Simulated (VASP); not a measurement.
The system is O2H2, in a box.

```
O H
1.0
    12.92245    0.00000    0.00000
     0.00000   13.42245    0.00000
     0.00000    0.00000   13.92245
O H
2 2
Cartesian
  6.7709 7.0144 7.6643
  6.7737 6.5392 6.2804
  6.2243 6.3213 8.0809
  6.2369 7.2377 5.8599
```

Base run:

```yaml
Program: VASP 6.6.1
Functional: r2SCAN
Potentials_or_basis: VASP PAW PBE potentials, release 64 (O, H)
Cutoff: 580 eV
k_mesh: 1 × 1 × 1
Occupations: gaussian, width 0.005 eV
Spin: no spin polarisation
```

Its results: gap between the frontier levels 5.77 eV; largest force 0.311 eV/Å.

Problem. After a change of settings the same cell gave: gap between the frontier levels 7.35 eV; largest force 0.872 eV/Å. Which change was it?
A. functional from r2SCAN to RPBE; cutoff from 580 eV to 520 eV; further incar settings from ALGO = Normal; EDIFF = 1e-06; NBANDS = 15 to ALGO = Normal; EDIFF = 1e-06; NBANDS = 15; NELMDL = -8
B. functional from r2SCAN to HSE06; cutoff from 580 eV to 520 eV; dispersion from none to D3(BJ)
C. functional from r2SCAN to PBE; cutoff from 580 eV to 520 eV; further incar settings from ALGO = Normal; EDIFF = 1e-06; NBANDS = 15 to ALGO = Normal; EDIFF = 1e-06; NBANDS = 15; NELMDL = -8

Solution. B.

Caveats: the PAW data sets were made with another functional, which shifts forces and pressure a little.

Wall time of the runs with 4 atoms in the input: RPBE single point, 5.4 min; PBE single point, 6.1 min; HSE06+D3(BJ) single point, 8 min; r2SCAN single point, 20 min. They ran on one MPI rank of Intel Xeon 8481C. Launch command: `mpirun -np 1 vasp_gam > vasp.out`. The times give a sense of scale, and aren't a controlled comparison. The hosts were shared with other jobs.
